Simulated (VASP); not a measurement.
# Mn3Si (Fm-3m) in VASP: single point with PBEsol+D3(BJ)

Aim: the single point of Mn3Si with PBEsol+D3(BJ).

Everything below comes from runs of VASP 6.6.1. Logs are shortened: lines on timing, memory, paths and dates and some standing lists are left out, and cuts for length are marked.

## (1) The cell of the first run

Symmetry: Fm-3m, No. 225, cubic system. Conventional cell: a = 5.797 Å, b = 5.797 Å, c = 5.797 Å, α = 90.00°, β = 90.00°, γ = 90.00°. Mn (site symmetry m-3m) has 8 Mn at 2.51 Å and 6 Si at 2.90 Å within 3.3 Å. Mn (site symmetry -43m) has 10 Mn at 2.51 to 2.90 Å and 4 Si at 2.51 Å within 3.3 Å. Within 3.3 Å of Si (site symmetry m-3m) lie 14 Mn at 2.51 to 2.90 Å.

## (2) Single point, PBEsol+D3(BJ), collinear spin, ferromagnetic start

Input file INCAR:

```
SYSTEM = Mn3Si
PREC     = Accurate       ! precision mode
ENCUT    = 540            ! plane-wave cutoff, eV
EDIFF    = 1E-6           ! SCF threshold, eV
ISMEAR   = 1              ! smearing method
SIGMA    = 0.1            ! smearing width, eV
LREAL    = .False.        ! projectors in reciprocal space
LASPH    = .True.         ! aspherical terms in the spheres
NELM     = 300            ! most SCF steps
ALGO     = All            ! electronic algorithm
ISIF     = 2              ! what is computed and relaxed
LWAVE    = .False.        ! write WAVECAR
LCHARG   = .False.        ! write CHGCAR
ISPIN    = 2              ! spin polarisation
MAGMOM   = 2.8 2.8 2.8 0  ! initial moments
LORBIT   = 11             ! projections on sites
LMAXMIX  = 4              ! l up to which the mixer works
GGA      = PS             ! functional
IVDW     = 12             ! dispersion correction
NBANDS   = 34             ! bands
GGA_COMPAT= .False.      
ISEARCH  = 1            
KPAR     = 4
```

Input file KPOINTS:

```
Automatic mesh
0
Gamma
  8 8 8
  0 0 0
```

Input file POSCAR:

```
Mn3Si
1.0
    0.0000000000      2.8986490543      2.8986490543
    2.8986490543      0.0000000000      2.8986490543
    2.8986490543      2.8986490543      0.0000000000
Mn Si
3 1
Direct
    0.5000000000      0.5000000000      0.5000000000
    0.2500000000      0.2500000000      0.2500000000
    0.7500000000      0.7500000000      0.7500000000
    0.0000000000      0.0000000000      0.0000000000
```

Potentials or basis: VASP PAW PBE potentials, release 64 (Mn_pv, Si).

Launch:

```console
$ cat potpaw_PBE.64/Mn_pv/POTCAR potpaw_PBE.64/Si/POTCAR > POTCAR
$ mpirun -np 4 vasp_std > vasp.out
```

OUTCAR:

```text
SYSTEM = Mn3Si
   PREC = Accurate
   ENCUT = 540
   EDIFF = 1E-6
   ISMEAR = 1
   LREAL = .False.
   LASPH = .True.
   NELM = 300
   ISIF = 2
   ISPIN = 2
   LORBIT = 11
   GGA = PS
   IVDW = 12
 IVDW          = 12

 ion  position               nearest neighbor table
   1  0.500  0.500  0.500-   2 2.51   2 2.51   2 2.51   2 2.51   3 2.51   3 2.51   3 2.51   3 2.51
                             4 2.90   4 2.90   4 2.90   4 2.90   4 2.90   4 2.90
   2  0.250  0.250  0.250-   4 2.51   4 2.51   4 2.51   1 2.51   4 2.51   1 2.51   1 2.51   1 2.51
                             3 2.90   3 2.90   3 2.90   3 2.90   3 2.90   3 2.90
   3  0.750  0.750  0.750-   1 2.51   1 2.51   1 2.51   1 2.51   4 2.51   4 2.51   4 2.51   4 2.51
                             2 2.90   2 2.90   2 2.90   2 2.90   2 2.90   2 2.90
   4  0.000  0.000  0.000-   3 2.51   3 2.51   3 2.51   2 2.51   3 2.51   2 2.51   2 2.51   2 2.51
                             1 2.90   1 2.90   1 2.90   1 2.90   1 2.90   1 2.90

  LATTYP: Found a face centered cubic cell.
 ALAT       =     5.7972981086

  Lattice vectors:

 A1 = (   0.0000000000,   2.8986490543,   2.8986490543)
 A2 = (   2.8986490543,   0.0000000000,   2.8986490543)
 A3 = (   2.8986490543,   2.8986490543,   0.0000000000)

Analysis of symmetry for initial positions (statically):
=====================================================================
 Subroutine PRICEL returns:
 Original cell was already a primitive cell.

 Routine SETGRP: Setting up the symmetry group for a
 face centered cubic supercell.

 Subroutine GETGRP returns: Found 48 space group operations
 (whereof 48 operations were pure point group operations)
 out of a pool of 48 trial point group operations.

The static configuration has the point symmetry O_h .

Analysis of symmetry for dynamics (positions and initial velocities):
=====================================================================
 Subroutine PRICEL returns:
 Original cell was already a primitive cell.

 Routine SETGRP: Setting up the symmetry group for a
 face centered cubic supercell.

 Subroutine GETGRP returns: Found 48 space group operations
 (whereof 48 operations were pure point group operations)
 out of a pool of 48 trial point group operations.

The dynamic configuration has the point symmetry O_h .

Analysis of structural, dynamic, and magnetic symmetry:
=====================================================================
 Subroutine PRICEL returns:
 Original cell was already a primitive cell.

 Routine SETGRP: Setting up the symmetry group for a
 face centered cubic supercell.

 Subroutine GETGRP returns: Found 48 space group operations
 (whereof 48 operations were pure point group operations)
[... 137 lines left out ...]
 spin polarized calculation
 Methfessel and Paxton  Order N= 1 SIGMA  =   0.10
  energy-cutoff  :      540.00
  volume of cell :       48.71
 maximum number of plane-waves:      1411
   NGX = 15   NGY = 15   NGZ = 15

 number of electron      43.0000043 magnetization       1.0048750

 Free energy of the ion-electron system (eV)
  ---------------------------------------------------
  ext. energy  EPLUGINS =         0.00000000
  ---------------------------------------------------
  free energy    TOTEN  =       -35.95629457 eV

  energy without entropy =      -35.95888467  energy(sigma->0) =      -35.95715793

 E-fermi :   9.7016     XC(G=0): -13.0273

 val. band max:        9.6926014790   @ k =   0.0000   0.0000   0.0000
 cond. band min:       9.7077015055   @ k =   0.2500   0.2500   0.0000
 fundamental gap:      0.0151000265
 Fermi energy:         9.7016379271

 spin component 1

 k-point     1 :       0.0000    0.0000    0.0000
  band No.  band energies     occupation
      1     -39.5306      1.00000
      2     -39.5306      1.00000
      3     -39.5306      1.00000
      4     -37.5098      1.00000
      5     -37.5098      1.00000
      6     -37.5098      1.00000
[... 853 lines left out ...]
     32      18.7353      0.00000
     33      19.5373      0.00000

 [... further k-points ...]

 spin component 2

 k-point     1 :       0.0000    0.0000    0.0000
  band No.  band energies     occupation
      1     -38.4602      1.00000
      2     -38.4602      1.00000
      3     -38.4602      1.00000
      4     -38.4005      1.00000
      5     -38.4005      1.00000
      6     -38.4005      1.00000
[... 853 lines left out ...]
     32      18.7513      0.00000
     33      19.5893      0.00000

 [... further k-points ...]

 [bands above 33 left out]

------------------------ aborting loop because EDIFF is reached ----------------------------------------

 Edisp (eV)   -1.38247

 E8    (eV) :    -0.9226

  FORCE on cell =-STRESS in cart. coord.  units (eV):
  Direction    XX          YY          ZZ          XY          YZ          ZX
  --------------------------------------------------------------------------------------
  -------------------------------------------------------------------------------------
  Total      -7.84835    -7.84835    -7.84835     0.00000     0.00000    -0.00000
  in kB    -258.14994  -258.14994  -258.14994     0.00000     0.00000    -0.00000
  external pressure =     -258.15 kB  Pullay stress =        0.00 kB

 VOLUME and BASIS-vectors are now :
 -----------------------------------------------------------------------------
  energy-cutoff  :      540.00
  volume of cell :       48.71
      direct lattice vectors                 reciprocal lattice vectors
     0.000000000  2.898649054  2.898649054    -0.172494148  0.172494148  0.172494148
     2.898649054  0.000000000  2.898649054     0.172494148 -0.172494148  0.172494148
     2.898649054  2.898649054  0.000000000     0.172494148  0.172494148 -0.172494148

 POSITION                                       TOTAL-FORCE (eV/Angst)
 -----------------------------------------------------------------------------------
      2.89865      2.89865      2.89865         0.000000     -0.000000     -0.000000
      1.44932      1.44932      1.44932        -0.000000     -0.000000     -0.000000
      4.34797      4.34797      4.34797         0.000000      0.000000      0.000000
      0.00000      0.00000      0.00000         0.000000     -0.000000     -0.000000
 -----------------------------------------------------------------------------------
    total drift:                               -0.000000     -0.000000      0.000000

  FREE ENERGIE OF THE ION-ELECTRON SYSTEM (eV)
  ---------------------------------------------------
  free  energy   TOTEN  =       -37.3387693478 eV

  energy  without entropy=      -37.3413595870  energy(sigma->0) =      -37.33963276

 total charge

# of ion       s       p       d       tot
------------------------------------------
    1        0.363   6.328   5.052  11.743
    2        0.324   6.329   5.192  11.844
    3        0.324   6.329   5.192  11.844
    4        0.718   0.866   0.000   1.584
--------------------------------------------------
tot          1.728  19.851  15.436  37.015

 magnetization (x)

# of ion       s       p       d       tot
------------------------------------------
    1        0.029   0.031   2.733   2.793
    2       -0.008  -0.015  -0.919  -0.942
    3       -0.008  -0.015  -0.919  -0.942
    4        0.023   0.028   0.000   0.051
--------------------------------------------------
tot          0.036   0.028   0.895   0.959
```

stdout:

```text
POSCAR found type information on POSCAR MnSi
 POSCAR found :  2 types and       4 ions
 scaLAPACK will be used
 -----------------------------------------------------------------------------
[... 100 lines left out ...]
 gam= 0.579 g(H,U,f)=  0.229E-02 0.542E-02-0.838E-04 ort(H,U,f) =-0.538E-03 0.485E-03 0.491E-04
 gam= 0.579 trial= 0.444  step=  0.2336 mean=  0.4441
 gam= 0.554 g(H,U,f)=  0.173E-02 0.249E-02 0.259E-05 ort(H,U,f) =-0.759E-05-0.116E-04-0.197E-04
 gam= 0.554 trial= 0.423  step=  0.6297 mean=  0.4231
 gam= 0.559 g(H,U,f)=  0.143E-02 0.941E-03-0.958E-05 ort(H,U,f) =-0.683E-03 0.702E-03-0.179E-04
 gam= 0.559 trial= 0.444  step=  0.4089 mean=  0.4437
 gam= 0.543 g(H,U,f)=  0.377E-03 0.90
```

Wall time 86 s (4 MPI ranks of Intel Xeon Platinum 8375C at 2.90GHz (Ice Lake), shared host); peak memory 0.33 GiB.

Results:

| Property | Result |
| --- | --- |
| Free energy | -37.3388 eV |
| Pressure | -25.8 GPa |
| Band gap on the k mesh | zero (filled and empty bands overlap) |
| Net moment | 1.00 μB per cell |
| Site moments | Mn +2.79, -0.94 (each value once); Si +0.05 μB |
| Valence electrons inside the program's atomic spheres | Mn 11.74, 11.84 (each value once); Si 1.58 |
| Dispersion energy per atom | -0.346 eV |

Caveat: three body term missing; the cell stands under tension; the PAW data sets were made with another functional, which shifts forces and pressure a little.
